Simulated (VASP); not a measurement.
# TiCo3 (Pm-3m) in VASP: notebook

Runs on TiCo3. Level: PBEsol. Tasks: single point.

Program: VASP 6.6.1. These are calculated values, not measurements. Logs are shortened: lines on timing, memory, paths and dates and some standing lists are left out, and cuts for length are marked.

## Step 1: The cell of the first run

It takes space group Pm-3m (No. 221, cubic). Conventional cell: a = 3.571 Å, b = 3.571 Å, c = 3.571 Å, α = 90.00°, β = 90.00°, γ = 90.00°. Within 3.3 Å of Ti (site symmetry m-3m) lie 12 Co at 2.53 Å. Co (site symmetry 4/mmm) has 4 Ti at 2.53 Å and 8 Co at 2.53 Å within 3.3 Å.

## Step 2: Single point, PBEsol, collinear spin, ferromagnetic start

Contents of INCAR:

```
PREC = Accurate
ENCUT = 600
EDIFF = 1E-6
ISMEAR = 0
SIGMA = 0.1
LREAL = F
LASPH = T
NELM = 200
ALGO = Normal
ISIF = 2
LWAVE = F
LCHARG = F
ISPIN = 2
MAGMOM = 0 3 3 3
LORBIT = 11
LMAXMIX = 4
GGA = PS
NBANDS = 32
GGA_COMPAT = F
```

Contents of KPOINTS:

```
regular mesh
0
Gamma
  6 6 6
```

Contents of POSCAR:

```
TiCo3
1.0
    3.5710000000      0.0000000000      0.0000000000
    0.0000000000      3.5710000000      0.0000000000
    0.0000000000      0.0000000000      3.5710000000
Ti Co
1 3
Direct
    0.0000000000      0.0000000000      0.0000000000
    0.0000000000      0.5000000000      0.5000000000
    0.5000000000      0.0000000000      0.5000000000
    0.5000000000      0.5000000000      0.0000000000
```

Potentials or basis: VASP PAW PBE potentials, release 64 (Ti_sv, Co).

Launch:

```
$ cat potpaw_PBE.64/Ti_sv/POTCAR potpaw_PBE.64/Co/POTCAR > POTCAR
$ mpirun -np 1 vasp_std > vasp.out
```

OUTCAR:

```text
PREC = Accurate
   ENCUT = 600
   EDIFF = 1E-6
   ISMEAR = 0
   LREAL = F
   LASPH = T
   NELM = 200
   ISIF = 2
   ISPIN = 2
   LORBIT = 11
   GGA = PS

 ion  position               nearest neighbor table
   1  0.000  0.000  0.000-   2 2.53   3 2.53   4 2.53   2 2.53   3 2.53   2 2.53   4 2.53   2 2.53
                             3 2.53   4 2.53   3 2.53   4 2.53
   2  0.000  0.500  0.500-   1 2.53   3 2.53   4 2.53   1 2.53   4 2.53   1 2.53   3 2.53   1 2.53
                             3 2.53   4 2.53   4 2.53   3 2.53
   3  0.500  0.000  0.500-   1 2.53   2 2.53   4 2.53   1 2.53   4 2.53   2 2.53   4 2.53   4 2.53
                             1 2.53   2 2.53   1 2.53   2 2.53
   4  0.500  0.500  0.000-   1 2.53   2 2.53   3 2.53   2 2.53   3 2.53   1 2.53   3 2.53   3 2.53
                             1 2.53   2 2.53   2 2.53   1 2.53

  LATTYP: Found a simple cubic cell.
 ALAT       =     3.5710000000

  Lattice vectors:

 A1 = (   3.5710000000,   0.0000000000,   0.0000000000)
 A2 = (   0.0000000000,   3.5710000000,   0.0000000000)
 A3 = (   0.0000000000,   0.0000000000,   3.5710000000)

Analysis of symmetry for initial positions (statically):
=====================================================================
 Subroutine PRICEL returns:
 Original cell was already a primitive cell.

 Routine SETGRP: Setting up the symmetry group for a
 simple cubic supercell.

 Subroutine GETGRP returns: Found 48 space group operations
 (whereof 48 operations were pure point group operations)
 out of a pool of 48 trial point group operations.

The static configuration has the point symmetry O_h .

Analysis of symmetry for dynamics (positions and initial velocities):
=====================================================================
 Subroutine PRICEL returns:
 Original cell was already a primitive cell.

 Routine SETGRP: Setting up the symmetry group for a
 simple cubic supercell.

 Subroutine GETGRP returns: Found 48 space group operations
 (whereof 48 operations were pure point group operations)
 out of a pool of 48 trial point group operations.

The dynamic configuration has the point symmetry O_h .

Analysis of structural, dynamic, and magnetic symmetry:
=====================================================================
 Subroutine PRICEL returns:
 Original cell was already a primitive cell.

 Routine SETGRP: Setting up the symmetry group for a
 simple cubic supercell.

 Subroutine GETGRP returns: Found 48 space group operations
 (whereof 48 operations were pure point group operations)
 out of a pool of 48 trial point group operations.

The overall configuration has the point symmetry O_h .

 Subroutine INISYM returns: Found 48 space group operations
 (whereof 48 operations are pure point group operations),
 and found     1 'primitive' translations

----------------------------------------------------------------------------------------

                                     Primitive cell

  volume of cell :      45.5375

  direct lattice vectors                    reciprocal lattice vectors
     3.571000000  0.000000000  0.000000000     0.280033604  0.000000000  0.000000000
     0.000000000  3.571000000  0.000000000     0.000000000  0.280033604  0.000000000
     0.000000000  0.000000000  3.571000000     0.000000000  0.000000000  0.280033604

  length of vectors
     3.571000000  3.571000000  3.571000000     0.280033604  0.280033604  0.280033604

  position of ions in fractional coordinates (direct lattice)
     0.000000000  0.000000000  0.000000000
     0.000000000  0.500000000  0.500000000
     0.500000000  0.000000000  0.500000000
     0.500000000  0.500000000  0.000000000

  ion indices of the primitive-cell ions
   primitive index   ion index
                 1           1
                 2           2
                 3           3
                 4           4

----------------------------------------------------------------------------------------

 KPOINTS: regular mesh

Automatic generation of k-mesh.
 Grid dimensions read from file:
 generate k-points for:    6    6    6

 Generating k-lattice:

  Cartesian coordinates                     Fractional coordinates (reciprocal lattice)
     0.046672267  0.000000000  0.000000000     0.166666667  0.000000000  0.000000000
     0.000000000  0.046672267  0.000000000     0.000000000  0.166666667  0.000000000
     0.000000000  0.000000000  0.046672267     0.000000000  0.000000000  0.166666667

  Length of vectors
     0.046672267  0.046672267  0.046672267

  Shift w.r.t. Gamma in fractional coordinates (k-lattice)
     0.000000000  0.000000000  0.000000000

 Subroutine IBZKPT returns following result:
 ===========================================

 Found     20 irreducible k-points:

 Following reciprocal coordinates:
            Coordinates               Weight
  0.000000  0.000000  0.000000      1.000000
  0.166667  0.000000  0.000000      6.000000
  0.333333  0.000000  0.000000      6.000000
  0.500000  0.000000  0.000000      3.000000
  0.166667  0.166667  0.000000     12.000000
  0.333333  0.166667  0.000000     24.000000
[... 12 lines left out ...]
  0.500000  0.500000  0.333333      6.000000
  0.500000  0.500000  0.500000      1.000000
   k-points           NKPTS =     20   k-points in BZ     NKDIM =     20   number of bands    NBANDS=     32
   number of dos      NEDOS =    301   number of ions     NIONS =      4
   total plane-waves  NPLWV =  27000
   dimension x,y,z NGX =    30 NGY =   30 NGZ =   30
   dimension x,y,z NGXF=    60 NGYF=   60 NGZF=   60
   ions per type =               1   3
   NGX,Y,Z   is equivalent  to a cutoff of  13.97, 13.97, 13.97 a.u.
   NGXF,Y,Z  is equivalent  to a cutoff of  27.93, 27.93, 27.93 a.u.
 SYSTEM =  unknown system
   PREC   = accura    normal or accurate (medium, high low for compatibility)
   ISTART =      0    job   : 0-new  1-cont  2-samecut
   ICHARG =      2    charge: 1-file 2-atom 10-const
   ISPIN  =      2    spin polarized calculation?
   LNONCOLLINEAR =      F non collinear calculations
   LSORBIT =      F    spin-orbit coupling
   LASPH  =      T    aspherical Exc in radial PAW
   ENCUT  =  600.0 eV  44.10 Ry    6.64 a.u.   7.13  7.13  7.13*2*pi/ulx,y,z
   NELM   =    200;   NELMIN=  2; NELMDL= -5     # of ELM steps
   EDIFF  = 0.1E-05   stopping-criterion for ELM
   LREAL  =      F    real-space projection
   EDIFFG = 0.1E-04   stopping-criterion for IOM
   NSW    =      0    number of steps for IOM
   IBRION =     -1    ionic relax: 0-MD 1-quasi-New 2-CG
   NFREE  =      0    steps in history (QN), initial steepest desc. (CG)
   ISIF   =      2    stress and relaxation
   ISYM   =      2    0-nonsym 1-usesym 2-fastsym
   POTIM  = 0.5000    time-step for ionic-motion
   TEBEG  =    0.0;   TEEND  =   0.0 temperature during run
   PSTRESS=    0.0 pullay stress
   NELECT =      39.0000    total number of electrons
   NUPDOWN=      -1.0000    fix difference up-down
   EMIN   =  10.00;   EMAX   =-10.00  energy-range for DOS
   EFERMI =   0.00;   METHOD = LEGACY
   ISMEAR =     0;   SIGMA  =   0.10  broadening in eV -4-tet -1-fermi 0-gaus
   EFERMI_NEDOS =   21; number of points for ismear=-14 and -15
   IALGO  =     38    algorithm
   IMIX   =      4    mixing-type and parameters
     AMIX     =   0.40;   BMIX     =  1.00
     AMIX_MAG =   1.60;   BMIX_MAG =  1.00
  volume/ion in A,a.u.               =      11.38        76.83
  Fermi-wavevector in a.u.,A,eV,Ry     =   1.554676  2.937911 32.885512  2.417017
  Thomas-Fermi vector in A             =   2.658727
   LORBIT       =     11    0 simple, 1 ext, 2 COOP (PROOUT), +10 PAW based schemes
   GGA     = PS    functional components
   LHFCALC =     F    Hartree Fock is set to
   AEXX    =    0.0000 exact exchange contribution
   IVDW    =     0    specifies the selected vdW correction
   LEPSILON=     F    determine dielectric tensor
   LRPA    =     F    only Hartree local field effects (RPA)
 spin polarized calculation
 Gauss-broadening in eV      SIGMA  =   0.10
  energy-cutoff  :      600.00
  volume of cell :       45.54
 maximum number of plane-waves:      1568
 NGX is ok and might be reduce to    30

 number of electron      38.9999988 magnetization       0.3526734

 Free energy of the ion-electron system (eV)
  ---------------------------------------------------
  ext. energy  EPLUGINS =         0.00000000
  ---------------------------------------------------
  free energy    TOTEN  =       -32.66837172 eV

  energy without entropy =      -32.63631707  energy(sigma->0) =      -32.65234439

 E-fermi :  10.1165     XC(G=0): -13.4620

 val. band max:       10.1139998126   @ k =   0.1667   0.1667   0.0000
 cond. band min:      10.1186427471   @ k =   0.3333   0.0000   0.0000
 fundamental gap:      0.0046429345
 Fermi energy:        10.1165167778

 spin component 1

 k-point     1 :       0.0000    0.0000    0.0000
  band No.  band energies     occupation
      1     -46.0277      1.00000
      2     -22.3820      1.00000
      3     -22.3820      1.00000
      4     -22.3820      1.00000
      5       2.1310      1.00000
      6       5.8260      1.00000
[... 669 lines left out ...]
     30      18.5285      0.00000
     31      18.5285      0.00000
 Fermi energy:        10.1165167778

 spin component 2

 k-point     1 :       0.0000    0.0000    0.0000
  band No.  band energies     occupation
      1     -46.0558      1.00000
      2     -22.4105      1.00000
      3     -22.4105      1.00000
      4     -22.4105      1.00000
      5       2.1429      1.00000
      6       5.8891      1.00000
[... 669 lines left out ...]
     30      18.5537      0.00000
     31      18.5537      0.00000
 [bands above 31 left out]

------------------------ aborting loop because EDIFF is reached ----------------------------------------

  FORCE on cell =-STRESS in cart. coord.  units (eV):
  Direction    XX          YY          ZZ          XY          YZ          ZX
  --------------------------------------------------------------------------------------
  -------------------------------------------------------------------------------------
  Total       -1.9907926     -1.9907926     -1.9907926     -0.0000000     -0.0000000      0.0000000
  in kB      -70.0433717    -70.0433717    -70.0433717     -0.0000000     -0.0000000      0.0000000
  external PRESSURE =     -70.0433717 kB  Pullay stress =       0.0000000 kB

 VOLUME and BASIS-vectors are now :
 -----------------------------------------------------------------------------
  energy-cutoff  :      600.00
  volume of cell :       45.54
      direct lattice vectors                 reciprocal lattice vectors
     3.571000000  0.000000000  0.000000000     0.280033604  0.000000000  0.000000000
     0.000000000  3.571000000  0.000000000     0.000000000  0.280033604  0.000000000
     0.000000000  0.000000000  3.571000000     0.000000000  0.000000000  0.280033604

 POSITION                                       TOTAL-FORCE (eV/Angst)
 -----------------------------------------------------------------------------------
      0.00000      0.00000      0.00000         0.000000      0.000000      0.000000
      0.00000      1.78550      1.78550         0.000000      0.000000      0.000000
      1.78550      0.00000      1.78550         0.000000      0.000000      0.000000
      1.78550      1.78550      0.00000         0.000000      0.000000      0.000000
 -----------------------------------------------------------------------------------
    total drift:                                0.000000      0.000000     -0.000000

  FREE ENERGIE OF THE ION-ELECTRON SYSTEM (eV)
  ---------------------------------------------------
  free  energy   TOTEN  =       -32.6683717222 eV

  energy  without entropy=      -32.6363170660  energy(sigma->0) =      -32.65234439

 total charge

# of ion       s       p       d       tot
------------------------------------------
    1        2.272   6.201   1.949  10.421
    2        0.514   0.520   7.328   8.361
    3        0.514   0.520   7.328   8.361
    4        0.514   0.520   7.328   8.361
--------------------------------------------------
tot          3.812   7.760  23.931  35.504

 magnetization (x)

# of ion       s       p       d       tot
------------------------------------------
    1        0.000  -0.003  -0.030  -0.033
    2        0.000   0.001   0.135   0.136
    3        0.000   0.001   0.135   0.136
    4        0.000   0.001   0.135   0.136
--------------------------------------------------
tot          0.000   0.001   0.374   0.376
```

Run time: 7.7 min. Hardware: 1 thread of Oxide Virtual Turin-like, shared host; peak memory 0.19 GiB.

What came out:

| Property | Result |
| --- | --- |
| Free energy | -32.6684 eV |
| Pressure | -7.0 GPa |
| Net moment | 0.35 μB per cell |
| Site moments | Ti -0.03; Co +0.14 μB |
| Valence electrons inside the program's atomic spheres | Ti 10.42; Co 8.36 |

Levels at points of the mesh, in eV from the Fermi level:
Spin up:
```csv
k point,band 16,band 17,band 18,band 19,band 20,band 21,band 22,band 23,band 24,band 25
"(0.00, 0.00, 0.00)",-0.14,0.40,0.65,0.65,0.65,2.55,2.55,3.36,3.36,3.36
"(0.50, 0.00, 0.00)",-0.78,-0.60,-0.60,-0.55,0.01,0.65,1.24,1.24,1.94,2.51
"(0.50, 0.50, 0.00)",-1.22,-0.92,-0.86,-0.86,-0.40,-0.38,1.75,1.75,2.13,2.13
"(0.50, 0.50, 0.50)",-0.95,0.00,0.43,0.43,0.43,0.86,0.86,0.86,2.18,2.18
```
Spin down:
```tsv
k point	band 15	band 16	band 17	band 18	band 19	band 20	band 21	band 22	band 23	band 24
(0.00, 0.00, 0.00)	0.06	0.06	0.55	0.75	0.75	0.75	2.61	2.61	3.38	3.38
(0.50, 0.00, 0.00)	-0.94	-0.60	-0.50	-0.50	-0.39	0.22	0.75	1.25	1.25	1.99
(0.50, 0.50, 0.00)	-1.56	-1.19	-0.78	-0.67	-0.67	-0.30	-0.29	1.75	1.75	2.23
(0.50, 0.50, 0.50)	-0.87	-0.87	0.03	0.56	0.56	0.56	0.86	0.86	0.86	2.24
```

Caveat: the cell stands under tension; the PAW data sets were made with another functional, which shifts forces and pressure a little.

## Step 3: Single point, PBEsol, collinear spin, ferromagnetic start

Contents of INCAR:

```
SYSTEM = TiCo3
PREC = Accurate ; ENCUT = 600
EDIFF = 1E-6 ; ISMEAR = 0
SIGMA = 0.1 ; LREAL = .FALSE.
LASPH = .TRUE. ; NELM = 200
ALGO = Normal ; ISIF = 2
LWAVE = .FALSE. ; LCHARG = .FALSE.
ISPIN = 2 ; MAGMOM = 0 0.3 0.3 0.3
LORBIT = 11 ; LMAXMIX = 4
GGA = PS ; NBANDS = 32
GGA_COMPAT = .FALSE.
```

Contents of KPOINTS:

```
Automatic mesh
0
G
  12 12 12
  0 0 0
```

POSCAR is that of step 2.

Potentials or basis: VASP PAW PBE potentials, release 64 (Ti_sv, Co).

Launch:

```
$ cat potpaw_PBE.64/Ti_sv/POTCAR potpaw_PBE.64/Co/POTCAR > POTCAR
$ mpirun -np 1 vasp_std > vasp.out
```

It took 9.4 min on 1 thread of Oxide Virtual Turin-like, shared host; peak memory 0.31 GiB.

It converged, with:

```yaml
Free_energy: -32.6796 eV
Pressure: -8.0 GPa
Net_moment: 1.12 μB per cell
Site_moments: Ti -0.15; Co +0.44 μB
Valence_electrons_inside_the_program's_atomic_spheres: Ti 10.42; Co 8.36
```

Levels at points of the mesh, in eV from the Fermi level:
Spin up:
```tsv
k point	band 16	band 17	band 18	band 19	band 20	band 21	band 22	band 23	band 24	band 25
(0.00, 0.00, 0.00)	-0.40	0.15	0.42	0.42	0.42	2.43	2.43	3.29	3.29	3.29
(0.50, 0.00, 0.00)	-1.02	-0.79	-0.79	-0.78	-0.25	0.43	1.17	1.17	1.83	2.49
(0.50, 0.50, 0.00)	-1.30	-1.16	-1.11	-1.11	-0.60	-0.58	1.69	1.69	1.94	1.94
(0.50, 0.50, 0.50)	-1.10	-0.09	0.20	0.20	0.20	0.80	0.80	0.80	2.04	2.04
```
Spin down:
```
           k point  band 16  band 17  band 18  band 19  band 20  band 21  band 22  band 23
(0.00, 0.00, 0.00)     0.17     0.71     0.87     0.87     0.87     2.61     2.61     3.30
(0.50, 0.00, 0.00)    -0.52    -0.42    -0.42    -0.27     0.34     0.87     1.19     1.19
(0.50, 0.50, 0.00)    -1.23    -0.65    -0.57    -0.57    -0.23    -0.18     1.69     1.69
(0.50, 0.50, 0.50)    -0.84    -0.04     0.69     0.69     0.69     0.77     0.77     0.77
```

Caveat: the cell stands under tension; the PAW data sets were made with another functional, which shifts forces and pressure a little.
